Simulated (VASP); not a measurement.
Al15RuO24 (a cell with a defect): single point with PBE

System: Al15RuO24 (a cell with a defect).

```
Al Ru O
1.0
     2.40394    1.38792    4.37421
    -4.80788    2.77583    8.74841
     0.00000   -5.55167    8.74841
Al Ru O
15 1 24
Cartesian
  0.0140 0.0294 8.4536
  0.0012 0.0108 1.9435
  0.0293 0.0101 4.6019
  0.0092 -2.7947 12.8884
  -0.0003 -2.7663 15.5567
  0.0360 -2.7773 6.3291
  0.0075 -2.7930 8.9956
  -2.4244 1.3879 12.8897
  -2.3891 1.3943 15.5581
  -2.4090 1.4113 6.3227
  -2.4331 1.4246 8.9914
  -2.3958 -1.3774 17.2537
  -2.4023 -1.3821 19.9347
  -2.4127 -1.3977 10.6946
  -2.4019 -1.3966 13.3798
  -0.0017 0.0032 11.1357
  0.9367 -1.3810 5.4653
  1.6847 0.1221 7.6487
  -1.6513 -0.0439 5.3964
  0.7414 1.5078 5.4659
  -0.6089 -1.5097 7.6921
  -0.9378 1.3931 7.6388
  0.9395 -4.1621 9.8457
  1.6743 -2.6608 12.0338
  -1.6650 -2.8868 9.8397
  0.8045 -1.3151 9.8062
  -0.7282 -4.2813 12.0174
  -0.9918 -1.4899 12.0737
  -1.5348 -0.0180 9.7657
  -0.8027 1.6125 12.0573
  -4.0792 1.2919 9.8626
  -1.6685 2.8959 9.8455
  -3.1312 -0.1142 12.0263
  -3.3367 2.7903 12.0385
  -1.4729 -2.7745 14.2362
  -0.7507 -1.2860 16.4038
  -4.0612 -1.5030 14.2215
  -1.6696 0.1183 14.2104
  -3.1436 -2.8583 16.4103
  -3.3034 -0.0091 16.3951
```

| Item | Value |
| --- | --- |
| Program | VASP 6.6.1 |
| Task | single point |
| Functional | PBE |
| Potentials or basis | VASP PAW PBE potentials, release 64 (Al, Ru_pv, O) |
| Cutoff | 520 eV |
| k mesh | 1 × 1 × 1, shifted |
| Occupations | fermi-dirac, width 0.01 eV |
| Spin | collinear spin, ferromagnetic start |
| Fixed moment | 1 μB |
| Dipole correction | no |
| Further INCAR settings | LREAL = Auto; ALGO = Normal; EDIFF = 1e-06; NBANDS = 132 |

```
Pressure                                              : 4.2 GPa
Largest force                                         : 0.031 eV/Å
Net moment                                            : 1.00 μB per cell
Site moments                                          : Al -0.00, +0.00 (each value once); Ru +0.80; O +0.00, +0.01, +0.02, -0.00, +0.03 (each value once) μB
Valence electrons inside the program's atomic spheres : Al 0.70, 0.71, 0.69 (each value once); Ru 12.57; O 5.18, 5.14, 5.16, 5.17, 5.15 (each value once)
```

Forces on the atoms (eV/Å):
```
Al   0.006  0.022 -0.010
Al   0.001  0.003 -0.010
Al   0.007  0.003  0.000
Al   0.004 -0.016 -0.009
Al  -0.002 -0.005  0.020
Al   0.013 -0.008 -0.008
Al   0.006 -0.015  0.000
Al  -0.007  0.012 -0.013
Al  -0.011  0.009  0.013
Al  -0.007  0.001 -0.006
Al   0.005  0.015 -0.003
Al  -0.005 -0.008 -0.013
Al   0.008 -0.009  0.011
Al   0.002 -0.001  0.001
Al  -0.005 -0.016  0.014
Ru   0.008  0.025  0.006
O   -0.009 -0.004  0.002
O   -0.004 -0.003  0.005
O    0.004  0.018 -0.010
O    0.000  0.001  0.003
O    0.003 -0.001  0.008
O   -0.006 -0.015  0.003
O    0.001  0.003  0.006
O   -0.009  0.010 -0.001
O    0.007  0.010 -0.005
O    0.003 -0.025 -0.017
O   -0.005  0.004 -0.003
O   -0.016 -0.012  0.013
O   -0.017  0.001 -0.001
O   -0.007 -0.007  0.004
O    0.000 -0.008  0.005
O    0.009 -0.005  0.006
O    0.011 -0.002  0.003
O    0.004 -0.004  0.001
O    0.005  0.008 -0.002
O    0.001  0.004 -0.005
O   -0.002  0.009  0.000
O   -0.002 -0.002 -0.009
O    0.000  0.000 -0.001
O    0.005  0.007  0.000
```

Stress tensor (GPa, compression positive):
```
 4.45 -0.14 -0.08
-0.14  4.35 -0.16
-0.08 -0.16  3.89
```

Wall time 10 min on 1 thread of Oxide Virtual Turin-like Processor, on a shared host, peak memory 0.73 GiB.

Caveat: the k points lie up to 1.22 Å⁻¹ apart, too coarse for converged energies, forces and pressures; the total moment is fixed, so each spin has its own Fermi level and the state may be an excited one.
